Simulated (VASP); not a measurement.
# Be2Sn (Fm-3m) in VASP: notebook

Aim: see how the results for Be2Sn move with the level of theory and the settings. Levels: PBE-based screened hybrid with 40 % exact exchange, PBE-based screened hybrid with 5 % exact exchange. Tasks: single point.

Everything below comes from runs of VASP 6.6.1. Logs are shortened: lines on timing, memory, paths and dates and some standing lists are left out, and cuts for length are marked.

**1. The cell of the first run**

It takes space group Fm-3m (No. 225, cubic). The conventional cell has a = 5.803 Å, b = 5.803 Å, c = 5.803 Å, α = 90.00°, β = 90.00°, γ = 90.00°. Within 3.3 Å of Sn (site symmetry m-3m) lie 8 Be at 2.51 Å. Within 3.3 Å of Be (site symmetry -43m) lie 4 Sn at 2.51 Å and 6 Be at 2.90 Å.

**2. Single point, PBE-based screened hybrid with 40 % exact exchange**

POSCAR

```
Be2Sn
1.0
    0.0000000000      2.9015655568      2.9015655568
    2.9015655568      0.0000000000      2.9015655568
    2.9015655568      2.9015655568      0.0000000000
Sn Be
1 2
Direct
    0.0000000000      0.0000000000      0.0000000000
    0.2500000000      0.2500000000      0.2500000000
    0.7500000000      0.7500000000      0.7500000000
```

INCAR.step1

```
ALGO = Normal
EDIFF = 1E-5
ENCUT = 520
GGA = PE
GGA_COMPAT = F
ISIF = 2
ISMEAR = -1
LASPH = T
LCHARG = F
LREAL = F
LWAVE = T
NBANDS = 16
NELM = 120
PREC = Accurate
SIGMA = 0.02
```

INCAR.step2

```
AEXX = 0.4
ALGO = Normal
EDIFF = 1E-6
ENCUT = 520
GGA = PE
GGA_COMPAT = F
HFSCREEN = 0.2078
ISIF = 2
ISMEAR = -1
ISTART = 1
LASPH = T
LCHARG = F
LHFCALC = T
LREAL = F
LWAVE = F
NBANDS = 16
NELM = 120
PREC = Accurate
PRECFOCK = Normal
SIGMA = 0.02
```

KPOINTS

```
k-points
0
Gamma
  4 4 4
```

Potentials or basis: VASP PAW PBE potentials, release 64 (Sn_d, Be).

Run with:

```console
$ cat potpaw_PBE.64/Sn_d/POTCAR potpaw_PBE.64/Be/POTCAR > POTCAR
$ cp INCAR.step1 INCAR
$ mpirun -np 1 vasp_std > vasp.out
$ cp INCAR.step2 INCAR
$ mpirun -np 1 vasp_std > vasp.out
```

OUTCAR:

```text
AEXX = 0.4
   EDIFF = 1E-6
   ENCUT = 520
   GGA = PE
   HFSCREEN = 0.2078
   ISIF = 2
   ISMEAR = -1
   ISTART = 1
   LASPH = T
   LHFCALC = T
   LREAL = F
   NELM = 120
   PREC = Accurate
   PRECFOCK = Normal

 ion  position               nearest neighbor table
   1  0.000  0.000  0.000-   2 2.51   3 2.51   3 2.51   3 2.51   3 2.51   2 2.51   2 2.51   2 2.51

   2  0.250  0.250  0.250-   1 2.51   1 2.51   1 2.51   1 2.51
   3  0.750  0.750  0.750-   1 2.51   1 2.51   1 2.51   1 2.51

  LATTYP: Found a face centered cubic cell.
 ALAT       =     5.8031311136

  Lattice vectors:

 A1 = (   0.0000000000,   2.9015655568,   2.9015655568)
 A2 = (   2.9015655568,   0.0000000000,   2.9015655568)
 A3 = (   2.9015655568,   2.9015655568,   0.0000000000)

Analysis of symmetry for initial positions (statically):
=====================================================================
 Subroutine PRICEL returns:
 Original cell was already a primitive cell.

 Routine SETGRP: Setting up the symmetry group for a
 face centered cubic supercell.

 Subroutine GETGRP returns: Found 48 space group operations
 (whereof 48 operations were pure point group operations)
 out of a pool of 48 trial point group operations.

The static configuration has the point symmetry O_h .

Analysis of symmetry for dynamics (positions and initial velocities):
=====================================================================
 Subroutine PRICEL returns:
 Original cell was already a primitive cell.

 Routine SETGRP: Setting up the symmetry group for a
 face centered cubic supercell.

 Subroutine GETGRP returns: Found 48 space group operations
 (whereof 48 operations were pure point group operations)
 out of a pool of 48 trial point group operations.

The dynamic configuration has the point symmetry O_h .

 Subroutine INISYM returns: Found 48 space group operations
 (whereof 48 operations are pure point group operations),
 and found     1 'primitive' translations

----------------------------------------------------------------------------------------

                                     Primitive cell

  volume of cell :      48.8570

  direct lattice vectors                    reciprocal lattice vectors
     0.000000000  2.901565557  2.901565557    -0.172320766  0.172320766  0.172320766
     2.901565557  0.000000000  2.901565557     0.172320766 -0.172320766  0.172320766
     2.901565557  2.901565557  0.000000000     0.172320766  0.172320766 -0.172320766

  length of vectors
     4.103433363  4.103433363  4.103433363     0.298468322  0.298468322  0.298468322

  position of ions in fractional coordinates (direct lattice)
     0.000000000  0.000000000  0.000000000
     0.250000000  0.250000000  0.250000000
     0.750000000  0.750000000  0.750000000

  ion indices of the primitive-cell ions
   primitive index   ion index
                 1           1
                 2           2
                 3           3

----------------------------------------------------------------------------------------

 KPOINTS: k-points

Automatic generation of k-mesh.
 Grid dimensions read from file:
 generate k-points for:    4    4    4

 Generating k-lattice:

  Cartesian coordinates                     Fractional coordinates (reciprocal lattice)
    -0.043080192  0.043080192  0.043080192     0.250000000  0.000000000  0.000000000
     0.043080192 -0.043080192  0.043080192     0.000000000  0.250000000  0.000000000
     0.043080192  0.043080192 -0.043080192     0.000000000  0.000000000  0.250000000

  Length of vectors
     0.074617081  0.074617081  0.074617081

  Shift w.r.t. Gamma in fractional coordinates (k-lattice)
     0.000000000  0.000000000  0.000000000

 Subroutine IBZKPT returns following result:
 ===========================================

 Found      8 irreducible k-points:

 Following reciprocal coordinates:
            Coordinates               Weight
  0.000000  0.000000  0.000000      1.000000
  0.250000  0.000000  0.000000      8.000000
  0.500000  0.000000  0.000000      4.000000
  0.250000  0.250000  0.000000      6.000000
  0.500000  0.250000  0.000000     24.000000
 -0.250000  0.250000  0.000000     12.000000
  0.500000  0.500000  0.000000      3.000000
 -0.250000  0.500000  0.250000      6.000000
   k-points           NKPTS =      8   k-points in BZ     NKDIM =     64   number of bands    NBANDS=     16
   number of dos      NEDOS =    301   number of ions     NIONS =      3
   total plane-waves  NPLWV =  32768
   dimension x,y,z NGX =    32 NGY =   32 NGZ =   32
   dimension x,y,z NGXF=    64 NGYF=   64 NGZF=   64
   ions per type =               1   2
   NGX,Y,Z   is equivalent  to a cutoff of  12.96, 12.96, 12.96 a.u.
   NGXF,Y,Z  is equivalent  to a cutoff of  25.93, 25.93, 25.93 a.u.
 SYSTEM =  unknown system
   PREC   = accura    normal or accurate (medium, high low for compatibility)
   ISTART =      1    job   : 0-new  1-cont  2-samecut
   ICHARG =      0    charge: 1-file 2-atom 10-const
   ISPIN  =      1    spin polarized calculation?
   LNONCOLLINEAR =      F non collinear calculations
   LSORBIT =      F    spin-orbit coupling
   LASPH  =      T    aspherical Exc in radial PAW
   ENCUT  =  520.0 eV  38.22 Ry    6.18 a.u.   7.63  7.63  7.63*2*pi/ulx,y,z
   NELM   =    120;   NELMIN=  2; NELMDL=  0     # of ELM steps
   EDIFF  = 0.1E-05   stopping-criterion for ELM
   LREAL  =      F    real-space projection
   EDIFFG = 0.1E-04   stopping-criterion for IOM
   NSW    =      0    number of steps for IOM
   IBRION =     -1    ionic relax: 0-MD 1-quasi-New 2-CG
   NFREE  =      0    steps in history (QN), initial steepest desc. (CG)
   ISIF   =      2    stress and relaxation
   ISYM   =      3    0-nonsym 1-usesym 2-fastsym
   POTIM  = 0.5000    time-step for ionic-motion
   TEBEG  =    0.0;   TEEND  =   0.0 temperature during run
   PSTRESS=    0.0 pullay stress
   NELECT =      18.0000    total number of electrons
   NUPDOWN=      -1.0000    fix difference up-down
   EMIN   =  10.00;   EMAX   =-10.00  energy-range for DOS
   EFERMI =   0.00;   METHOD = LEGACY
   ISMEAR =    -1;   SIGMA  =   0.02  broadening in eV -4-tet -1-fermi 0-gaus
   EFERMI_NEDOS =   21; number of points for ismear=-14 and -15
   IALGO  =     38    algorithm
   IMIX   =      1    mixing-type and parameters
     AMIX     =   0.40;   BMIX     =  1.00
     AMIX_MAG =   1.60;   BMIX_MAG =  1.00
  volume/ion in A,a.u.               =      16.29       109.90
  Fermi-wavevector in a.u.,A,eV,Ry     =   1.173609  2.217799 18.740081  1.377357
  Thomas-Fermi vector in A             =   2.310019
   LORBIT       =      0    0 simple, 1 ext, 2 COOP (PROOUT), +10 PAW based schemes
   GGA     = PE    functional components
   LHFCALC =     T    Hartree Fock is set to
   PRECFOCK=normal    Normal, Fast or Accurate (Low or Medium for compatibility)
   ENCUT4O =  -1.0   cutoff for four orbital integrals eV
   NKREDX  =     1    reduce k-point grid by
   NKREDY  =     1    reduce k-point grid by
   NKREDZ  =     1    reduce k-point grid by
   AEXX    =    0.4000 exact exchange contribution
   HFSCREEN=    0.2078 screening length (either q_TF or 0.3 A-1)
   HFSCREENC=   0.2078 screening length for correlation (either q_TF or 0.3 A-1)
   ENCUTFOCK=  -1.0 apply spherical cutoff to Coloumb kernel
   IVDW    =     0    specifies the selected vdW correction
   LEPSILON=     F    determine dielectric tensor
   LRPA    =     F    only Hartree local field effects (RPA)
 non-spin polarized calculation
  energy-cutoff  :      520.00
  volume of cell :       48.86
 maximum number of plane-waves:      1363
 NGX is ok and might be reduce to    32

 number of electron      17.9999994 magnetization

 Free energy of the ion-electron system (eV)
  ---------------------------------------------------
  ext. energy  EPLUGINS =         0.00000000
  ---------------------------------------------------
  free energy    TOTEN  =       -10.89201609 eV

  energy without entropy =      -10.89201605  energy(sigma->0) =      -10.89201607

 E-fermi :   6.7548     XC(G=0):  -7.1711

 val. band max:        6.4735975701   @ k =   0.5000   0.5000   0.0000
 cond. band min:       7.0498843629   @ k =   0.2500   0.2500   0.0000
 fundamental gap:      0.5762867929
 Fermi energy:         6.7548069502

 k-point     1 :       0.0000    0.0000    0.0000
  band No.  band energies     occupation
      1     -18.3649      2.00000
      2     -18.3649      2.00000
      3     -18.3649      2.00000
      4     -18.2845      2.00000
      5     -18.2845      2.00000
      6      -6.7064      2.00000
      7       7.9047      0.00000
      8       7.9047      0.00000
      9       7.9047      0.00000
     10       7.9253      0.00000
     11       7.9253      0.00000
     12       7.9253      0.00000
     13      11.6457      0.00000
     14      12.8408      0.00000
     15      13.3891      0.00000
     16      13.3891      0.00000

 k-point     2 :       0.2500    0.0000    0.0000
  band No.  band energies     occupation
      1     -18.3587      2.00000
      2     -18.3536      2.00000
      3     -18.3536      2.00000
      4     -18.2830      2.00000
      5     -18.2830      2.00000
      6      -5.8486      2.00000
      7       2.2515      2.00000
      8       5.9021      2.00000
      9       5.9021      2.00000
     10       9.3479      0.00000
     11       9.3479      0.00000
     12       9.4630      0.00000
     13      12.2422      0.00000
     14      13.4641      0.00000
     15      13.4641      0.00000
     16      13.7639      0.00000

 k-point     3 :       0.5000    0.0000    0.0000
  band No.  band energies     occupation
      1     -18.3529      2.00000
      2     -18.3456      2.00000
      3     -18.3456      2.00000
      4     -18.2783      2.00000
      5     -18.2783      2.00000
      6      -4.1301      2.00000
      7      -1.3543      2.00000
      8       5.1990      2.00000
      9       5.1990      2.00000
     10       8.8179      0.00000
     11       8.8179      0.00000
     12       9.3307      0.00000
     13      11.8757      0.00000
     14      16.7617      0.00000
     15      16.7617      0.00000
     16      16.9784      0.00000

 k-point     4 :       0.2500    0.2500    0.0000
  band No.  band energies     occupation
      1     -18.3707      2.00000
      2     -18.3409      2.00000
      3     -18.3409      2.00000
      4     -18.2928      2.00000
      5     -18.2763      2.00000
      6      -5.5554      2.00000
      7       3.7105      2.00000
      8       3.9408      2.00000
      9       3.9408      2.00000
     10       7.0499      0.00000
     11       9.4443      0.00000
     12      12.4284      0.00000
     13      12.4284      0.00000
     14      13.8086      0.00000
     15      15.9181      0.00000
     16      15.9181      0.00000

 k-point     5 :       0.5000    0.2500    0.0000
  band No.  band energies     occupation
      1     -18.3615      2.00000
      2     -18.3333      2.00000
      3     -18.3300      2.00000
      4     -18.2916      2.00000
      5     -18.2744      2.00000
      6      -3.8246      2.00000
      7      -0.1360      2.00000
      8       2.1862      2.00000
      9       3.4826      2.00000
     10       7.6663      0.00000
     11      11.1588      0.00000
     12      11.8491      0.00000
     13      12.6718      0.00000
     14      14.5143      0.00000
     15      17.2092      0.00000
     16      17.3633      0.00000

 k-point     6 :      -0.2500    0.2500    0.0000
  band No.  band energies     occupation
      1     -18.3482      2.00000
      2     -18.3479      2.00000
      3     -18.3398      2.00000
      4     -18.2841      2.00000
      5     -18.2809      2.00000
      6      -4.5136      2.00000
      7       0.9918      2.00000
      8       1.6388      2.00000
      9       4.9296      2.00000
     10       8.6441      0.00000
     11      10.1708      0.00000
     12      12.2057      0.00000
     13      13.0251      0.00000
     14      13.4975      0.00000
     15      14.1542      0.00000
     16      16.6865      0.00000

 k-point     7 :       0.5000    0.5000    0.0000
  band No.  band energies     occupation
      1     -18.3765      2.00000
      2     -18.3168      2.00000
      3     -18.3168      2.00000
      4     -18.3024      2.00000
      5     -18.2679      2.00000
      6      -3.0051      2.00000
      7      -0.7095      2.00000
      8       2.5130      2.00000
      9       2.5130      2.00000
     10       6.4736      2.00000
     11       7.9238      0.00000
     12      14.9448      0.00000
     13      14.9448      0.00000
     14      16.2148      0.00000
     15      18.8707      0.00000
     16      18.8707      0.00000

 k-point     8 :      -0.2500    0.5000    0.2500
  band No.  band energies     occupation
      1     -18.3470      2.00000
      2     -18.3470      2.00000
      3     -18.3168      2.00000
      4     -18.2938      2.00000
      5     -18.2761      2.00000
      6      -2.8495      2.00000
      7       0.4368      2.00000
      8       0.4368      2.00000
      9       1.6249      2.00000
     10      10.2932      0.00000
     11      10.2932      0.00000
     12      11.9902      0.00000
     13      12.1998      0.00000
     14      15.4748      0.00000
     15      15.5251      0.00000
     16      19.8056      0.00000

------------------------ aborting loop because EDIFF is reached ----------------------------------------

  FORCE on cell =-STRESS in cart. coord.  units (eV):
  Direction    XX          YY          ZZ          XY          YZ          ZX
  --------------------------------------------------------------------------------------
  -------------------------------------------------------------------------------------
  Total       -0.5038981     -0.5038981     -0.5038981      0.0000000      0.0000000      0.0000000
  in kB      -16.5244155    -16.5244155    -16.5244155      0.0000000      0.0000000      0.0000000
  external PRESSURE =     -16.5244155 kB  Pullay stress =       0.0000000 kB

 VOLUME and BASIS-vectors are now :
 -----------------------------------------------------------------------------
  energy-cutoff  :      520.00
  volume of cell :       48.86
      direct lattice vectors                 reciprocal lattice vectors
     0.000000000  2.901565557  2.901565557    -0.172320766  0.172320766  0.172320766
     2.901565557  0.000000000  2.901565557     0.172320766 -0.172320766  0.172320766
     2.901565557  2.901565557  0.000000000     0.172320766  0.172320766 -0.172320766

 POSITION                                       TOTAL-FORCE (eV/Angst)
 -----------------------------------------------------------------------------------
      0.00000      0.00000      0.00000        -0.000000     -0.000000      0.000000
      1.45078      1.45078      1.45078         0.000000      0.000000     -0.000000
      4.35235      4.35235      4.35235        -0.000000     -0.000000      0.000000
 -----------------------------------------------------------------------------------
    total drift:                                0.000001      0.000001      0.000001

  FREE ENERGIE OF THE ION-ELECTRON SYSTEM (eV)
  ---------------------------------------------------
  free  energy   TOTEN  =       -10.8920160948 eV

  energy  without entropy=      -10.8920160496  energy(sigma->0) =      -10.89201607
```

Wall time 5.2 min (1 thread of Intel Xeon 8481C, shared host); peak memory 0.29 GiB.

Results:

| Item | Value |
| --- | --- |
| Free energy | -10.8920 eV |
| Pressure | -1.7 GPa |
| Band gap on the k mesh | zero (bands 9 and 10 overlap by 1.43 eV) |

Levels at points of the mesh, in eV from the Fermi level:
```tsv
k point	band 7	band 8	band 9	band 10	band 11	band 12
(0.00, 0.00, 0.00)	1.15	1.15	1.15	1.17	1.17	1.17
(0.50, 0.00, 0.00)	-8.11	-1.56	-1.56	2.06	2.06	2.58
(0.50, 0.50, 0.00)	-7.46	-4.24	-4.24	-0.28	1.17	8.19
```

Caveat: the k points lie up to 0.47 Å⁻¹ apart, too coarse for converged energies and pressures of a metal; the structure was generated, so it needn't be the stable form of Be2Sn; the PAW data sets were made with another functional, which shifts forces and pressure a little; spin-orbit coupling is left out, which moves the levels of the heavy elements.

[end of part 1 of 2]

The gap in the log of VASP goes by the Fermi energy; the results here count the filled bands.